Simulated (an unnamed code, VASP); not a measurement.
# CsCl in VASP and in the unnamed code

```xyz
2
Lattice="4.1368 0.0000 0.0000 0.0000 4.1368 0.0000 0.0000 0.0000 4.1368" Properties=species:S:1:pos:R:3 pbc="T T T"
Cs    0.0000    0.0000    0.0000
Cl    2.0684    2.0684    2.0684
```

Alike in both runs: task single point; functional HSE06; k mesh 4 × 4 × 4; no spin polarisation.

|  | VASP | unnamed code |
| --- | --- | --- |
| version | VASP 6.6.1 | unnamed code |
| potentials or method | VASP PAW PBE potentials, release 64 (Cs_sv, Cl) | plane waves, PAW |
| plane-wave cutoff (eV) | 400 | 420 |
| occupations | gaussian, width 0.01 eV | fixed |
| valence electrons in the cell | 16 | 16 |

VASP gave:

| Item | Value |
| --- | --- |
| gap on the k mesh at the Fermi level (eV) | 6.53 |
| pressure (GPa) | 0.5 |

Task: Estimate the unnamed code's values.

Result: gap on the k mesh at the Fermi level (eV): 6.54; pressure (GPa): 0.5.

The unnamed code's warnings: stress exchange threshold loose, stress scf threshold loose.

Neither program's run includes spin-orbit coupling.

Run times:

- unnamed code: 7 s of wall time on 4 threads of an Arm Neoverse V2, started by `dft run input.yaml --threads 4 --pin off --max-ram 5529MiB --backend cpu --events-out ev --progress --plain --runs-dir out`.

Each run was timed once on a host shared with other jobs, which can slow it. A run may also have computed things that aren't shown. The unnamed code was a development build.
